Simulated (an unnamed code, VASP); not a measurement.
**One calculation of MoS2, two programs**

INCAR

```
SYSTEM = MoS2
ALGO     = Normal         ! electronic algorithm
EDIFF    = 1E-7           ! SCF threshold, eV
ENCUT    = 520            ! plane-wave cutoff, eV
GGA      = PS             ! functional
ISIF     = 2              ! what is computed and relaxed
ISMEAR   = -1             ! smearing method
LASPH    = .True.         ! aspherical terms in the spheres
LCHARG   = .False.        ! write CHGCAR
LREAL    = .False.        ! projectors in reciprocal space
LWAVE    = .False.        ! write WAVECAR
NBANDS   = 20             ! bands
NELM     = 100            ! most SCF steps
PREC     = Accurate       ! precision mode
SIGMA    = 0.05           ! smearing width, eV
```

File KPOINTS:

```
k-points
0
Gamma
  13 13 13
  0 0 0
```

File POSCAR:

```
MoS2
1.0
    1.5867545494      0.9161131662      6.1436734385
   -1.5867545494      0.9161131662      6.1436734385
    0.0000000000     -1.8322263324      6.1436734385
Mo S
1 2
Direct
    0.0000000000      0.0000000000      0.0000000000
    0.7484000000      0.7484000000      0.7484000000
    0.5849000000      0.5849000000      0.5849000000
```

Input for the unnamed code:

```yaml
crystal:
  lattice:
    - [1.5867545494, 0.9161131662, 6.1436734385]
    - [-1.5867545494, 0.9161131662, 6.1436734385]
    - [0.0, -1.8322263324, 6.1436734385]
  atoms:
    - { symbol: Mo, position: [0.0, 0.0, 0.0] }
    - { symbol: S, position: [0.7484, 0.7484, 0.7484] }
    - { symbol: S, position: [0.5849, 0.5849, 0.5849] }
kpoints:
  mp_grid: { grid: [13, 13, 13] }
  band_path:
    path:
      - [0.0, 0.0, 0.0]
      - [0.5, 0.5, 0.5]
      - [0.8185098338, 0.1814901662, 0.5]
      - [0.5, -0.1814901662, 0.1814901662]
      - [0.5, 0.0, 0.0]
      - [0.0, 0.0, 0.0]
      - [0.3407450831, -0.3407450831, 0.0]
      - [0.6592549169, 0.0, 0.3407450831]
      - [0.5, 0.0, 0.5]
    npoints: 5
scf:
  occupations: { method: fermi_dirac, width: 0.05 }
hamiltonian:
  xc: pbesol
  pseudopotentials: { kind: all_electron, lapw: { basis_error: 0.0005 } }
output:
  forces: true
  stress: true
  eigenvalues: true
```

Change from the starting cell: volume scaled by 1.01.

Alike in both runs: task single point; functional PBEsol; k mesh 13 × 13 × 13; occupations fermi-dirac, width 0.05 eV; no spin polarisation.

```csv
,VASP,unnamed code
version,VASP 6.6.1,unnamed code
potentials or method,"VASP PAW PBE potentials, release 64 (Mo_sv, S), cutoff 520 eV","all-electron LAPW, scalar-relativistic"
```

|  | VASP | unnamed code | unnamed code less VASP |
| --- | --- | --- | --- |
| pressure (GPa) | 2.6 | 2.6 | +0.04 |
| traceless stress, the component that is largest in VASP (GPa) | 4.94 | 4.96 | +0.013 |
| rms of the force components (eV/Å) | 0.390 | 0.390 | +0.0007 |

VASP's potentials were made for PBE, not for PBEsol. Atom by atom the forces differ by 0.001 eV/Å (rms over components). The unnamed code ran all-electron here, and VASP with PAW potentials.

Run times:

- unnamed code: 143 s of wall time on 1 thread of an Intel Xeon Platinum 8488C (Sapphire Rapids), started by `dft run input.yaml --threads 1 --pin off --max-ram 6144MiB --backend cpu --events-out ev --progress --plain --runs-dir out`.

Each run was timed once on a shared host, so it is rough. A time includes anything else that the run computed. The unnamed code was a development build. These times show the scale of the cost.
